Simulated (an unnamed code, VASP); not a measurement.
One calculation of HfH, two programs

```xyz
2
Lattice="0.0000 2.4157 2.4157 2.4157 0.0000 2.4157 2.4157 2.4157 0.0000" Properties=species:S:1:pos:R:3 pbc="T T T"
Hf    0.0000    0.0000    0.0000
H     2.4157    2.4157    2.4157
```

Change from the starting cell: species swapped into the NaH type (Fm-3m, No. 225).

Alike in both runs: task relaxation of cell and atoms; functional PBE; k mesh 6 × 6 × 6; occupations gaussian, width 0.1 eV; no spin polarisation.

|  | VASP | unnamed code |
| --- | --- | --- |
| version | VASP 6.6.1 | unnamed code |
| potentials or method | VASP PAW PBE potentials, release 64 (Hf_pv, H) | scalar-relativistic, plane waves, PAW |
| plane-wave cutoff (eV) | 600 | 420 |
| valence electrons in the cell | 11 | 27 |

```tsv
	VASP	unnamed code	unnamed code less VASP
gap on the k mesh at the Fermi level, each at its own relaxed structure (eV)	none	none	-
relaxed volume (Å³/atom)	11.54	11.61	+0.070
relaxed length of the cell vector where the two differ most in proportion (Å)	3.196	3.202	+0.0065
```

A gap of «none» marks a metal or a gap that the smearing closes. VASP's potentials hold 11 valence electrons a cell and the unnamed code's 27, so a difference there can come from the potentials and not from the codes.

The k mesh is coarse, so the values compare programs but aren't converged. Neither program's run includes spin-orbit coupling. Noted on VASP's run: the volume moved by over 15 %.

How long it took:

- unnamed code: 4.1 s of wall time on 1 thread of an Arm Neoverse V1, started by `dft run input.yaml --threads 1 --pin off --max-ram 2560MiB --backend cpu --events-out ev --progress --plain --runs-dir out`.

Each time is that of a single run on a host shared with other jobs, which can slow it. The unnamed code's time covers its whole relaxation, of 5 steps. The unnamed code was a development build.
